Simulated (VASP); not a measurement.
# Ba2NF (R-3m) in VASP: notebook

The runs below take Ba2NF through single point, with LDA.

Everything below comes from runs of VASP 6.6.1. Logs are shortened: lines on timing, memory, paths and dates and some standing lists are left out, and cuts for length are marked.

### 1 The cell of the first run

Symmetry: R-3m, No. 166, trigonal system. The conventional cell has a = 3.700 Å, b = 3.700 Å, c = 19.224 Å, α = 90.00°, β = 90.00°, γ = 120.00°. Ba (site symmetry 3m) has 3 N at 2.58 Å and 3 F at 2.76 Å within 3.4 Å. Within 3.4 Å of N (site symmetry -3m) lie 6 Ba at 2.58 Å. Within 3.7 Å of F (site symmetry -3m) lie 6 Ba at 2.76 Å and 6 F at 3.70 Å.

### 2 Single point, LDA (strain -0.080 along x and y, -0.040 along z)

Input file INCAR:

```
SYSTEM = Ba2NF
ALGO     = Normal         ! electronic algorithm
EDIFF    = 1E-6           ! SCF threshold, eV
ENCUT    = 1350           ! plane-wave cutoff, eV
GGA      = CA             ! functional
GGA_COMPAT= .False.      
ISIF     = 2              ! what is computed and relaxed
ISMEAR   = 0              ! smearing method
LASPH    = .True.         ! aspherical terms in the spheres
LCHARG   = .False.        ! write CHGCAR
LREAL    = .False.        ! projectors in reciprocal space
LWAVE    = .False.        ! write WAVECAR
NBANDS   = 24             ! bands
NELM     = 120            ! most SCF steps
PREC     = Accurate       ! precision mode
SIGMA    = 0.05           ! smearing width, eV
```

Input file KPOINTS:

```
k-points
0
Gamma
  9 9 9
  0 0 0
```

Input file POSCAR:

```
Ba2NF
1.0
    1.8499566304      1.0680729585      6.4080990144
   -1.8499566304      1.0680729585      6.4080990144
    0.0000000000     -2.1361459170      6.4080990144
Ba N F
2 1 1
Direct
    0.7576400200      0.7576400200      0.7576400200
    0.2423599800      0.2423599800      0.2423599800
    0.5000000000      0.5000000000      0.5000000000
    0.0000000000      0.0000000000      0.0000000000
```

Potentials or basis: VASP PAW LDA potentials, release 64 (Ba_sv, N_h, F_h).

Started as:

```sh
cat potpaw_LDA.64/Ba_sv/POTCAR potpaw_LDA.64/N_h/POTCAR potpaw_LDA.64/F_h/POTCAR > POTCAR
mpirun -np 1 vasp_std > vasp.out
```

OUTCAR:

```text
SYSTEM = Ba2NF
   EDIFF = 1E-6
   ENCUT = 1350
   GGA = CA
   ISIF = 2
   ISMEAR = 0
   LASPH = .True.
   LREAL = .False.
   NELM = 120
   PREC = Accurate

 ion  position               nearest neighbor table
   1  0.758  0.758  0.758-   3 2.58   3 2.58   3 2.58   4 2.76   4 2.76   4 2.76   2 3.61   2 3.61
                             2 3.61   2 4.10   2 4.10   2 4.10
   2  0.242  0.242  0.242-   3 2.58   3 2.58   3 2.58   4 2.76   4 2.76   4 2.76   1 3.61   1 3.61
                             1 3.61   1 4.10   1 4.10   1 4.10
   3  0.500  0.500  0.500-   2 2.58   1 2.58   2 2.58   2 2.58   1 2.58   1 2.58
   4  0.000  0.000  0.000-   1 2.76   2 2.76   1 2.76   1 2.76   2 2.76   2 2.76

  LATTYP: Found a trigonal (rhomboedric) cell.
 ALAT       =     6.7547651593
 COS(alpha) =     0.8499857274

  Lattice vectors:

 A1 = (   1.8499566304,   1.0680729585,   6.4080990144)
 A2 = (  -1.8499566304,   1.0680729585,   6.4080990144)
 A3 = (   0.0000000000,  -2.1361459170,   6.4080990144)

Analysis of symmetry for initial positions (statically):
=====================================================================
 Subroutine PRICEL returns:
 Original cell was already a primitive cell.

 Routine SETGRP: Setting up the symmetry group for a
 trigonal (rhombohedral) supercell.

 Subroutine GETGRP returns: Found 12 space group operations
 (whereof 12 operations were pure point group operations)
 out of a pool of 12 trial point group operations.

The static configuration has the point symmetry D_3d.

Analysis of symmetry for dynamics (positions and initial velocities):
=====================================================================
 Subroutine PRICEL returns:
 Original cell was already a primitive cell.

 Routine SETGRP: Setting up the symmetry group for a
 trigonal (rhombohedral) supercell.

 Subroutine GETGRP returns: Found 12 space group operations
 (whereof 12 operations were pure point group operations)
 out of a pool of 12 trial point group operations.

The dynamic configuration has the point symmetry D_3d.

 Subroutine INISYM returns: Found 12 space group operations
 (whereof 12 operations are pure point group operations),
 and found     1 'primitive' translations

----------------------------------------------------------------------------------------

                                     Primitive cell

  volume of cell :      75.9701

  direct lattice vectors                    reciprocal lattice vectors
     1.849956630  1.068072958  6.408099014     0.270276606  0.156044271  0.052017507
    -1.849956630  1.068072958  6.408099014    -0.270276606  0.156044271  0.052017507
     0.000000000 -2.136145917  6.408099014     0.000000000 -0.312088543  0.052017507

  length of vectors
     6.754765159  6.754765159  6.754765159     0.316393868  0.316393868  0.316393868

  position of ions in fractional coordinates (direct lattice)
     0.757640020  0.757640020  0.757640020
     0.242359980  0.242359980  0.242359980
     0.500000000  0.500000000  0.500000000
     0.000000000  0.000000000  0.000000000

  ion indices of the primitive-cell ions
   primitive index   ion index
                 1           1
                 2           2
                 3           3
                 4           4

----------------------------------------------------------------------------------------

 KPOINTS: k-points

Automatic generation of k-mesh.
 Grid dimensions read from file:
 generate k-points for:    9    9    9

 Generating k-lattice:

  Cartesian coordinates                     Fractional coordinates (reciprocal lattice)
     0.030030734  0.017338252  0.005779723     0.111111111  0.000000000 -0.000000000
    -0.030030734  0.017338252  0.005779723     0.000000000  0.111111111 -0.000000000
     0.000000000 -0.034676505  0.005779723    -0.000000000 -0.000000000  0.111111111

  Length of vectors
     0.035154874  0.035154874  0.035154874

  Shift w.r.t. Gamma in fractional coordinates (k-lattice)
     0.000000000  0.000000000  0.000000000

 Subroutine IBZKPT returns following result:
 ===========================================

 Found     85 irreducible k-points:

 Following reciprocal coordinates:
            Coordinates               Weight
  0.000000  0.000000  0.000000      1.000000
  0.111111 -0.000000  0.000000      6.000000
  0.222222  0.000000  0.000000      6.000000
  0.333333  0.000000  0.000000      6.000000
  0.444444  0.000000  0.000000      6.000000
  0.111111  0.111111  0.000000      6.000000
[... 16 lines left out ...]
 -0.333333  0.333333  0.000000      6.000000
  0.444444  0.444444  0.000000      6.000000
 [... further k-points ...]
   k-points           NKPTS =     85   k-points in BZ     NKDIM =     85   number of bands    NBANDS=     24
   number of dos      NEDOS =    301   number of ions     NIONS =      4
   total plane-waves  NPLWV = 592704
   dimension x,y,z NGX =    84 NGY =   84 NGZ =   84
   dimension x,y,z NGXF=   168 NGYF=  168 NGZF=  168
   ions per type =               2   1   1
   NGX,Y,Z   is equivalent  to a cutoff of  20.67, 20.67, 20.67 a.u.
   NGXF,Y,Z  is equivalent  to a cutoff of  41.35, 41.35, 41.35 a.u.
 SYSTEM =  Ba2NF
   PREC   = accura    normal or accurate (medium, high low for compatibility)
   ISTART =      0    job   : 0-new  1-cont  2-samecut
   ICHARG =      2    charge: 1-file 2-atom 10-const
   ISPIN  =      1    spin polarized calculation?
   LNONCOLLINEAR =      F non collinear calculations
   LSORBIT =      F    spin-orbit coupling
   LASPH  =      T    aspherical Exc in radial PAW
   ENCUT  = 1350.0 eV  99.22 Ry    9.96 a.u.  20.24 20.24 20.24*2*pi/ulx,y,z
   NELM   =    120;   NELMIN=  2; NELMDL= -5     # of ELM steps
   EDIFF  = 0.1E-05   stopping-criterion for ELM
   LREAL  =      F    real-space projection
   EDIFFG = 0.1E-04   stopping-criterion for IOM
   NSW    =      0    number of steps for IOM
   IBRION =     -1    ionic relax: 0-MD 1-quasi-New 2-CG
   NFREE  =      0    steps in history (QN), initial steepest desc. (CG)
   ISIF   =      2    stress and relaxation
   ISYM   =      2    0-nonsym 1-usesym 2-fastsym
   POTIM  = 0.5000    time-step for ionic-motion
   TEBEG  =    0.0;   TEEND  =   0.0 temperature during run
   PSTRESS=    0.0 pullay stress
   NELECT =      32.0000    total number of electrons
   NUPDOWN=      -1.0000    fix difference up-down
   EMIN   =  10.00;   EMAX   =-10.00  energy-range for DOS
   EFERMI =   0.00;   METHOD = LEGACY
   ISMEAR =     0;   SIGMA  =   0.05  broadening in eV -4-tet -1-fermi 0-gaus
   EFERMI_NEDOS =   21; number of points for ismear=-14 and -15
   IALGO  =     38    algorithm
   IMIX   =      4    mixing-type and parameters
     AMIX     =   0.40;   BMIX     =  1.00
     AMIX_MAG =   1.60;   BMIX_MAG =  1.00
  volume/ion in A,a.u.               =      18.99       128.17
  Fermi-wavevector in a.u.,A,eV,Ry     =   1.227186  2.319046 20.490188  1.505986
  Thomas-Fermi vector in A             =   2.362159
   LORBIT       =      0    0 simple, 1 ext, 2 COOP (PROOUT), +10 PAW based schemes
   GGA     = CA    functional components
   LHFCALC =     F    Hartree Fock is set to
   AEXX    =    0.0000 exact exchange contribution
   IVDW    =     0    specifies the selected vdW correction
   LEPSILON=     F    determine dielectric tensor
   LRPA    =     F    only Hartree local field effects (RPA)
 non-spin polarized calculation
 Gauss-broadening in eV      SIGMA  =   0.05
  energy-cutoff  :     1350.00
  volume of cell :       75.97
 maximum number of plane-waves:      8596
 NGX is ok and might be reduce to    84

 number of electron      31.9999999 magnetization

 Free energy of the ion-electron system (eV)
  ---------------------------------------------------
  ext. energy  EPLUGINS =         0.00000000
  ---------------------------------------------------
  free energy    TOTEN  =       -22.66211389 eV

  energy without entropy =      -22.66211389  energy(sigma->0) =      -22.66211389

 E-fermi :   3.9011     XC(G=0): -10.5683

 val. band max:        3.6435373982   @ k =  -0.4444   0.4444   0.0000
 cond. band min:       4.1353377483   @ k =  -0.4444  -0.4444   0.1111
 fundamental gap:      0.4918003501
 Fermi energy:         3.9011343933

 k-point     1 :       0.0000    0.0000    0.0000
  band No.  band energies     occupation
      1     -23.1406      2.00000
      2     -22.6551      2.00000
      3     -19.8469      2.00000
      4     -10.1209      2.00000
      5      -7.4468      2.00000
      6      -7.3373      2.00000
[... 16 lines left out ...]
     23       9.8375      0.00000
     24      10.1855      0.00000

 k-point     2 :       0.1111   -0.0000    0.0000
  band No.  band energies     occupation
      1     -23.0878      2.00000
      2     -22.6322      2.00000
      3     -19.8555      2.00000
      4     -10.1120      2.00000
      5      -7.7338      2.00000
      6      -7.4610      2.00000
[... 16 lines left out ...]
     23       9.7931      0.00000
     24      10.5324      0.00000

 k-point     3 :       0.2222    0.0000    0.0000
  band No.  band energies     occupation
      1     -22.9460      2.00000
      2     -22.5755      2.00000
      3     -19.8828      2.00000
      4     -10.1002      2.00000
      5      -8.4875      2.00000
      6      -7.8869      2.00000
[... 16 lines left out ...]
     23      10.1627      0.00000
     24      11.0595      0.00000
[... 514 lines left out ...]
 k-point    23 :      -0.3333    0.3333    0.0000
  band No.  band energies     occupation
      1     -22.4977      2.00000
      2     -22.4977      2.00000
      3     -19.9864      2.00000
      4     -10.2739      2.00000
      5      -9.0092      2.00000
      6      -8.7999      2.00000
[... 16 lines left out ...]
     23      11.2211      0.00000
     24      12.0597      0.00000

 k-point    24 :       0.4444    0.4444    0.0000
  band No.  band energies     occupation
      1     -22.6131      2.00000
      2     -22.5026      2.00000
      3     -19.9608      2.00000
      4     -10.3798      2.00000
      5      -9.4675      2.00000
      6      -8.2658      2.00000
[... 16 lines left out ...]
     23      11.6810      0.00000
     24      12.0653      0.00000

 [... further k-points ...]

------------------------ aborting loop because EDIFF is reached ----------------------------------------

  FORCE on cell =-STRESS in cart. coord.  units (eV):
  Direction    XX          YY          ZZ          XY          YZ          ZX
  --------------------------------------------------------------------------------------
  -------------------------------------------------------------------------------------
  Total        6.6747396      6.6747396      6.2684479      0.0000000     -0.0000000      0.0000000
  in kB      140.7673652    140.7673652    132.1988483      0.0000000     -0.0000000      0.0000000
  external PRESSURE =     137.9111929 kB  Pullay stress =       0.0000000 kB

 VOLUME and BASIS-vectors are now :
 -----------------------------------------------------------------------------
  energy-cutoff  :     1350.00
  volume of cell :       75.97
      direct lattice vectors                 reciprocal lattice vectors
     1.849956630  1.068072958  6.408099014     0.270276606  0.156044271  0.052017507
    -1.849956630  1.068072958  6.408099014    -0.270276606  0.156044271  0.052017507
     0.000000000 -2.136145917  6.408099014     0.000000000 -0.312088543  0.052017507

 POSITION                                       TOTAL-FORCE (eV/Angst)
 -----------------------------------------------------------------------------------
      0.00000      0.00000     14.56510        -0.000000      0.000000     -0.998776
      0.00000      0.00000      4.65920        -0.000000     -0.000000      0.998776
      0.00000      0.00000      9.61215         0.000000     -0.000000      0.000000
      0.00000      0.00000      0.00000        -0.000000      0.000000      0.000000
 -----------------------------------------------------------------------------------
    total drift:                                0.000000      0.000000     -0.000000

  FREE ENERGIE OF THE ION-ELECTRON SYSTEM (eV)
  ---------------------------------------------------
  free  energy   TOTEN  =       -22.6621138864 eV

  energy  without entropy=      -22.6621138864  energy(sigma->0) =      -22.66211389
```

Wall time 57 min (1 thread of Intel Xeon Platinum 8488C (Sapphire Rapids), shared host); peak memory 1.2 GiB.

What came out:

| Quantity | Value |
| --- | --- |
| Free energy | -22.6621 eV |
| Pressure | 13.8 GPa |
| Largest force | 0.999 eV/Å |
| Band gap on the k mesh | 0.49 eV (least direct gap 0.56 eV) |

Forces in eV/Å, atoms in the order of the input:
```
Ba   0.000  0.000 -0.999
Ba   0.000  0.000  0.999
N    0.000  0.000  0.000
F    0.000  0.000  0.000
```

Caveat: the cell differs from its parent crystal (strain -0.080 along x and y, -0.040 along z); the cell stands under pressure; semilocal functionals underestimate gaps, and a narrow one can read as zero; spin-orbit coupling is left out, which moves the levels of the heavy elements.

[end of part 1 of 2]
